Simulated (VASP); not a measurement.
# Al15GaN15 (a cell with a defect) in VASP: single point with PBE

Aim: the single point of Al15GaN15 (a cell with a defect) with PBE.

Everything below comes from runs of VASP 6.6.1. Logs are shortened: lines on timing, memory, paths and dates and some standing lists are left out, and cuts for length are marked.

## (1) The cell of the first run

The cell holds a defect, 31 atoms: a = 6.260 Å, b = 6.260 Å, c = 10.035 Å, α = 90.00°, β = 90.00°, γ = 120.00°.

## (2) Single point, PBE

INCAR reads:

```
SYSTEM = Al15GaN15
ALGO = Normal ; EDIFF = 1E-6
ENCUT = 520 ; GGA = PE
GGA_COMPAT = .False. ; ISIF = 2
ISMEAR = -1 ; LASPH = .True.
LCHARG = .False. ; LREAL = Auto
LWAVE = .False. ; NBANDS = 88
NELECT = 130.0 ; NELM = 120
PREC = Accurate ; SIGMA = 0.01
```

KPOINTS reads:

```
k-points
0
Gamma
  1 1 1
  0 0 0
```

POSCAR reads:

```
Al15GaN15
1.0
    6.2595139300      0.0000000600      0.0000000000
   -3.1297570200      5.4208980500      0.0000000000
    0.0000000000      0.0000000000     10.0348065100
Al Ga N
15 1 15
Direct
    0.3328118617      0.1672910967      0.2458972176
    0.3384077063      0.1617099181      0.7513148353
    0.1662865007      0.3338468965      0.9971999948
    0.3328041659      0.6666873176      0.2459259177
    0.1644834003      0.8326889656      0.4950930539
    0.3384529423      0.6780049995      0.7514172787
    0.1661419747      0.8337618506      0.9981264701
    0.8334208694      0.1673067712      0.2459295052
    0.6674270532      0.3356314661      0.4950935521
    0.8221320512      0.1616700669      0.7514106019
    0.6663672600      0.3339780500      0.9981249753
    0.8329962767      0.6671034793      0.2468933504
    0.6673493139      0.8327621952      0.4951294273
    0.8330048034      0.6671151010      0.7476885571
    0.6664022372      0.8337382327      0.9981168037
    0.1664615709      0.3336509880      0.5061976028
    0.1663895701      0.3337185044      0.1909714949
    0.3329314805      0.1671855792      0.9410236252
    0.3350591556      0.1650516154      0.4402545276
    0.3349492301      0.6706988300      0.4402478509
    0.1666460959      0.8338681060      0.1920017091
    0.3329805815      0.6671053295      0.9411443051
    0.1633190044      0.8322178260      0.6903371772
    0.8294086255      0.1651622927      0.4402519367
    0.6662346692      0.3334499087      0.1920027056
    0.8330282504      0.1671455434      0.9411354360
    0.6679010959      0.3367971401      0.6903360810
    0.8330664676      0.6670435261      0.4409408388
    0.6662321874      0.8338850719      0.1919829743
    0.8330004670      0.6671195283      0.9432067266
    0.6678538571      0.8322654140      0.6903792308
```

Potentials or basis: VASP PAW PBE potentials, release 64 (Al, Ga_d, N).

On the command line:

```console
$ cat potpaw_PBE.64/Al/POTCAR potpaw_PBE.64/Ga_d/POTCAR potpaw_PBE.64/N/POTCAR > POTCAR
$ mpirun -np 1 vasp_gam > vasp.out
```

OUTCAR:

```text
SYSTEM = Al15GaN15
   EDIFF = 1E-6
   ENCUT = 520
   GGA = PE
   ISIF = 2
   ISMEAR = -1
   LASPH = .True.
   LREAL = Auto
   NELECT = 130.0
   NELM = 120
   PREC = Accurate

 ion  position               nearest neighbor table
   1  0.333  0.167  0.246-  25 1.89  21 1.89  17 1.89  19 1.95   7 3.07  11 3.07   3 3.08   5 3.09
                             9 3.09   8 3.13   4 3.13  12 3.13  12 3.13   4 3.13   8 3.13
   2  0.338  0.162  0.751-  23 1.89  27 1.89  18 1.90   6 3.03  10 3.03   7 3.05  11 3.05  16 3.09
                             3 3.09   9 3.13   5 3.13  14 3.13  14 3.13  10 3.23   6 3.23
   3  0.166  0.334  0.997-  22 1.89  26 1.89  18 1.89  17 1.94   4 3.08   8 3.08   1 3.08   6 3.09
                            10 3.09   2 3.09  11 3.13   7 3.13  15 3.13  15 3.13   7 3.13  11 3.13
   4  0.333  0.667  0.246-  21 1.89  29 1.89  17 1.89  20 1.95  15 3.07   7 3.08   3 3.08   5 3.09
                            13 3.09   8 3.13   1 3.13  12 3.13  12 3.13   1 3.13   8 3.13
   5  0.164  0.833  0.495-  28 1.88  19 1.88  20 1.88  23 1.96  12 3.07   4 3.09   1 3.09  14 3.11
                             9 3.11  13 3.11   6 3.13   2 3.13  16 3.13  16 3.13  13 3.15   9 3.15
   6  0.338  0.678  0.751-  23 1.89  31 1.89  22 1.90  10 3.03   2 3.03  15 3.05   7 3.05  16 3.09
                             3 3.09   5 3.13  13 3.13  14 3.13  14 3.13   2 3.23  10 3.23
   7  0.166  0.834  0.998-  30 1.89  18 1.90  22 1.90  21 1.95   6 3.05   2 3.05   1 3.07   4 3.08
                            12 3.08  14 3.09  15 3.13  11 3.13   3 3.13   3 3.13  11 3.13  15 3.13
   8  0.833  0.167  0.246-  25 1.89  29 1.89  17 1.89  24 1.95  15 3.07  11 3.08   3 3.08   9 3.09
                            13 3.09   4 3.13   1 3.13  12 3.13  12 3.13   1 3.13   4 3.13
   9  0.667  0.336  0.495-  28 1.88  19 1.88  24 1.88  27 1.96  12 3.07   8 3.09   1 3.09  14 3.11
                             5 3.11  13 3.11  10 3.13   2 3.13  16 3.13  16 3.13  13 3.15   5 3.15
  10  0.822  0.162  0.751-  27 1.89  31 1.89  26 1.90   6 3.03   2 3.03  15 3.05  11 3.05  16 3.09
                             3 3.09   9 3.13  13 3.13  14 3.13  14 3.13   2 3.23   6 3.23
  11  0.666  0.334  0.998-  30 1.89  26 1.90  18 1.90  25 1.95  10 3.05   2 3.05   1 3.07   8 3.08
                            12 3.08  14 3.09  15 3.13   7 3.13   3 3.13   3 3.13   7 3.13  15 3.13
  12  0.833  0.667  0.247-  29 1.89  21 1.89  25 1.89  28 1.95  13 3.07   9 3.07   5 3.07  11 3.08
                             7 3.08  15 3.08   4 3.13   8 3.13   1 3.13   1 3.13   8 3.13   4 3.13
  13  0.667  0.833  0.495-  28 1.88  24 1.88  20 1.88  31 1.96  12 3.07   8 3.09   4 3.09  14 3.11
                             9 3.11   5 3.11  10 3.13   6 3.13  16 3.13  16 3.13   5 3.15   9 3.15
  14  0.833  0.667  0.748-  31 1.88  23 1.88  27 1.88  30 1.96  11 3.09   7 3.09  15 3.09  13 3.11
                             5 3.11   9 3.11  10 3.13   2 3.13   6 3.13   2 3.13   6 3.13  10 3.13
  15  0.666  0.834  0.998-  30 1.89  26 1.90  22 1.90  29 1.95  10 3.05   6 3.05   8 3.07   4 3.07
                            12 3.08  14 3.09   7 3.13  11 3.13   3 3.13   3 3.13  11 3.13   7 3.13
  16  0.166  0.334  0.506-  20 1.94  24 1.94  19 1.94   2 3.09  10 3.09   6 3.09   5 3.13   9 3.13
                            13 3.13  13 3.13   9 3.13   5 3.13
  17  0.166  0.334  0.191-   1 1.89   4 1.89   8 1.89   3 1.94
  18  0.333  0.167  0.941-   3 1.89   7 1.90  11 1.90   2 1.90
  19  0.335  0.165  0.440-   5 1.88   9 1.88  16 1.94   1 1.95
  20  0.335  0.671  0.440-  13 1.88   5 1.88  16 1.94   4 1.95
  21  0.167  0.834  0.192-   4 1.89   1 1.89  12 1.89   7 1.95
  22  0.333  0.667  0.941-   3 1.89  15 1.90   7 1.90   6 1.90
  23  0.163  0.832  0.690-  14 1.88   6 1.89   2 1.89   5 1.96
  24  0.829  0.165  0.440-  13 1.88   9 1.88  16 1.94   8 1.95
  25  0.666  0.333  0.192-   8 1.89   1 1.89  12 1.89  11 1.95
  26  0.833  0.167  0.941-   3 1.89  15 1.90  11 1.90  10 1.90
  27  0.668  0.337  0.690-  14 1.88  10 1.89   2 1.89   9 1.96
  28  0.833  0.667  0.441-   9 1.88   5 1.88  13 1.88  12 1.95
  29  0.666  0.834  0.192-   8 1.89   4 1.89  12 1.89  15 1.95
  30  0.833  0.667  0.943-  11 1.89   7 1.89  15 1.89  14 1.96
  31  0.668  0.832  0.690-  14 1.88  10 1.89   6 1.89  13 1.96

  LATTYP: Found a hexagonal cell.
 ALAT       =     6.2595139300
 C/A-ratio  =     1.6031287129

  Lattice vectors:

 A1 = (   6.2595139300,   0.0000000600,   0.0000000000)
 A2 = (  -3.1297570200,   5.4208980500,   0.0000000000)
 A3 = (   0.0000000000,   0.0000000000,  10.0348065100)

Analysis of symmetry for initial positions (statically):
=====================================================================
 Subroutine PRICEL returns:
 Original cell was already a primitive cell.

 Routine SETGRP: Setting up the symmetry group for a
 hexagonal supercell.

 Subroutine GETGRP returns: Found  1 space group operations
 (whereof  1 operations were pure point group operations)
 out of a pool of 24 trial point group operations.

The static configuration has the point symmetry C_1 .

Analysis of symmetry for dynamics (positions and initial velocities):
=====================================================================
[... 108 lines left out ...]
     0.159756813  0.092235641  0.000000000     1.000000000  0.000000000  0.000000000
    -0.000000002  0.184471279  0.000000000     0.000000000  1.000000000  0.000000000
     0.000000000  0.000000000  0.099653142     0.000000000  0.000000000  1.000000000

  Length of vectors
     0.184471279  0.184471279  0.099653142

  Shift w.r.t. Gamma in fractional coordinates (k-lattice)
     0.000000000  0.000000000  0.000000000

 Subroutine IBZKPT returns following result:
 ===========================================

 Found      1 irreducible k-points:

 Following reciprocal coordinates:
            Coordinates               Weight
  0.000000  0.000000  0.000000      1.000000
   k-points           NKPTS =      1   k-points in BZ     NKDIM =      1   number of bands    NBANDS=     88
   number of dos      NEDOS =    301   number of ions     NIONS =     31
   total plane-waves  NPLWV = 184320
   dimension x,y,z NGX =    48 NGY =   48 NGZ =   80
   dimension x,y,z NGXF=    96 NGYF=   96 NGZF=  160
   ions per type =              15   1  15
   NGX,Y,Z   is equivalent  to a cutoff of  12.75, 12.75, 13.25 a.u.
   NGXF,Y,Z  is equivalent  to a cutoff of  25.50, 25.50, 26.51 a.u.
 SYSTEM =  Al15GaN15
   PREC   = accura    normal or accurate (medium, high low for compatibility)
   ISTART =      0    job   : 0-new  1-cont  2-samecut
   ICHARG =      2    charge: 1-file 2-atom 10-const
   ISPIN  =      1    spin polarized calculation?
   LNONCOLLINEAR =      F non collinear calculations
   LSORBIT =      F    spin-orbit coupling
   LASPH  =      T    aspherical Exc in radial PAW
   ENCUT  =  520.0 eV  38.22 Ry    6.18 a.u.  11.64 11.64 18.66*2*pi/ulx,y,z
   NELM   =    120;   NELMIN=  2; NELMDL= -5     # of ELM steps
   EDIFF  = 0.1E-05   stopping-criterion for ELM
   LREAL  =      T    real-space projection
   EDIFFG = 0.1E-04   stopping-criterion for IOM
   NSW    =      0    number of steps for IOM
   IBRION =     -1    ionic relax: 0-MD 1-quasi-New 2-CG
   NFREE  =      0    steps in history (QN), initial steepest desc. (CG)
   ISIF   =      2    stress and relaxation
   ISYM   =      2    0-nonsym 1-usesym 2-fastsym
   POTIM  = 0.5000    time-step for ionic-motion
   TEBEG  =    0.0;   TEEND  =   0.0 temperature during run
   PSTRESS=    0.0 pullay stress
   NELECT =     130.0000    total number of electrons
   NUPDOWN=      -1.0000    fix difference up-down
   EMIN   =  10.00;   EMAX   =-10.00  energy-range for DOS
   EFERMI =   0.00;   METHOD = LEGACY
   ISMEAR =    -1;   SIGMA  =   0.01  broadening in eV -4-tet -1-fermi 0-gaus
   EFERMI_NEDOS =   21; number of points for ismear=-14 and -15
   IALGO  =     38    algorithm
   IMIX   =      4    mixing-type and parameters
     AMIX     =   0.40;   BMIX     =  1.00
     AMIX_MAG =   1.60;   BMIX_MAG =  1.00
  volume/ion in A,a.u.               =      10.98        74.12
  Fermi-wavevector in a.u.,A,eV,Ry     =   1.187633  2.244301 19.190645  1.410473
  Thomas-Fermi vector in A             =   2.323780
   LORBIT       =      0    0 simple, 1 ext, 2 COOP (PROOUT), +10 PAW based schemes
   GGA     = PE    functional components
   LHFCALC =     F    Hartree Fock is set to
   AEXX    =    0.0000 exact exchange contribution
   IVDW    =     0    specifies the selected vdW correction
   LEPSILON=     F    determine dielectric tensor
   LRPA    =     F    only Hartree local field effects (RPA)
 non-spin polarized calculation
  energy-cutoff  :      520.00
  volume of cell :      340.50
 maximum number of plane-waves:      4582
 NGX is ok and might be reduce to    48
   NGX = 23   NGY = 23   NGZ = 37

 number of electron     129.9999996 magnetization

 Free energy of the ion-electron system (eV)
  ---------------------------------------------------
  ext. energy  EPLUGINS =         0.00000000
  ---------------------------------------------------
  free energy    TOTEN  =      -234.87699165 eV

  energy without entropy =     -234.84127639  energy(sigma->0) =     -234.85913402

 E-fermi :   5.6562     XC(G=0): -10.6410

 val. band max:        5.6444977174   @ k =   0.0000   0.0000   0.0000
 cond. band min:       5.6572622803   @ k =   0.0000   0.0000   0.0000
 fundamental gap:      0.0127645629
 Fermi energy:         5.6561828860

 k-point     1 :       0.0000    0.0000    0.0000
  band No.  band energies     occupation
      1      -9.1588      2.00000
      2      -8.4091      2.00000
      3      -8.2874      2.00000
      4      -8.0301      2.00000
      5      -8.0287      2.00000
      6      -7.4740      2.00000
[... 69 lines left out ...]
     76      11.6540      0.00000
     77      11.7349      0.00000
 [bands above 77 left out]

------------------------ aborting loop because EDIFF is reached ----------------------------------------

  FORCE on cell =-STRESS in cart. coord.  units (eV):
  Direction    XX          YY          ZZ          XY          YZ          ZX
  --------------------------------------------------------------------------------------
  -------------------------------------------------------------------------------------
  Total      -15.8209959    -15.8268930    -47.5168969     -0.0096357     -0.0249860      0.0410980
  in kB      -74.4429451    -74.4706928   -223.5824951     -0.0453392     -0.1175670      0.1933797
  external PRESSURE =    -124.1653777 kB  Pullay stress =       0.0000000 kB

 VOLUME and BASIS-vectors are now :
 -----------------------------------------------------------------------------
  energy-cutoff  :      520.00
  volume of cell :      340.50
      direct lattice vectors                 reciprocal lattice vectors
     6.259513930  0.000000060  0.000000000     0.159756813  0.092235641  0.000000000
    -3.129757020  5.420898050  0.000000000    -0.000000002  0.184471279  0.000000000
     0.000000000  0.000000000 10.034806510     0.000000000  0.000000000  0.099653142

 POSITION                                       TOTAL-FORCE (eV/Angst)
 -----------------------------------------------------------------------------------
      1.55966      0.90687      2.46753         0.001107      0.000317      0.018520
      1.61216      0.87661      7.53930         0.014270     -0.007847     -0.000647
     -0.00399      1.80975     10.00671         0.001710     -0.000712     -0.007061
     -0.00338      3.61404      2.46782         0.001629     -0.003873      0.008406
     -1.57653      4.51392      4.96816        -0.000745      0.000748      0.016881
     -0.00344      3.67540      7.54033         0.001094      0.011713     -0.001848
[... 23 lines left out ...]
      3.12626      3.61639      9.46490        -0.002047      0.001114     -0.014294
      1.57565      4.51163      6.92782         0.009671     -0.005683     -0.006470
 -----------------------------------------------------------------------------------
    total drift:                               -0.011710      0.006535      0.009035

  FREE ENERGIE OF THE ION-ELECTRON SYSTEM (eV)
  ---------------------------------------------------
  free  energy   TOTEN  =      -234.8769916526 eV

  energy  without entropy=     -234.8412763914  energy(sigma->0) =     -234.85913402
```

Run time: 2 min. Hardware: 1 thread of Intel Xeon (Emerald Rapids), shared host; peak memory 0.42 GiB.

What came out:

```yaml
Free_energy: -234.8770 eV
Largest_force: 0.021 eV/Å
```

Forces in eV/Å, atoms in the order of the input:
```
Al   0.001  0.000  0.019
Al   0.014 -0.008 -0.001
Al   0.002 -0.001 -0.007
Al   0.002 -0.004  0.008
Al  -0.001  0.001  0.017
Al   0.001  0.012 -0.002
Al  -0.004 -0.004 -0.006
Al   0.005  0.000  0.009
Al  -0.002  0.000  0.017
Al  -0.011 -0.007 -0.002
Al   0.000  0.005 -0.006
Al   0.000  0.000 -0.007
Al   0.002 -0.001  0.016
Al   0.002 -0.002  0.010
Al   0.008 -0.006 -0.004
Ga   0.004 -0.002  0.002
N   -0.003  0.002 -0.003
N   -0.008  0.005  0.014
N   -0.001  0.001 -0.021
N   -0.002  0.007 -0.016
N    0.003  0.003 -0.005
N   -0.002 -0.009  0.009
N   -0.009 -0.003 -0.006
N   -0.007 -0.002 -0.016
N   -0.002 -0.004 -0.006
N    0.007  0.006  0.009
N   -0.002  0.010 -0.005
N    0.000  0.000  0.009
N   -0.006  0.003 -0.005
N   -0.002  0.001 -0.014
N    0.010 -0.006 -0.006
```

Levels at points of the mesh, in eV from the Fermi level:
| k point | band 61 | band 62 | band 63 | band 64 | band 65 | band 66 | band 67 | band 68 | band 69 | band 70 |
| --- | --- | --- | --- | --- | --- | --- | --- | --- | --- | --- |
| (0.00, 0.00, 0.00) | -0.30 | -0.23 | -0.23 | -0.01 | -0.01 | 0.00 | 3.52 | 4.58 | 5.07 | 5.07 |

Caveat: the k points lie up to 1.16 Å⁻¹ apart, too coarse for converged energies, forces and pressures; the cell carries a net charge on a neutralising background, which shifts energy and pressure; the cell is charged against a uniform background, so pressure and absolute levels hang on convention.
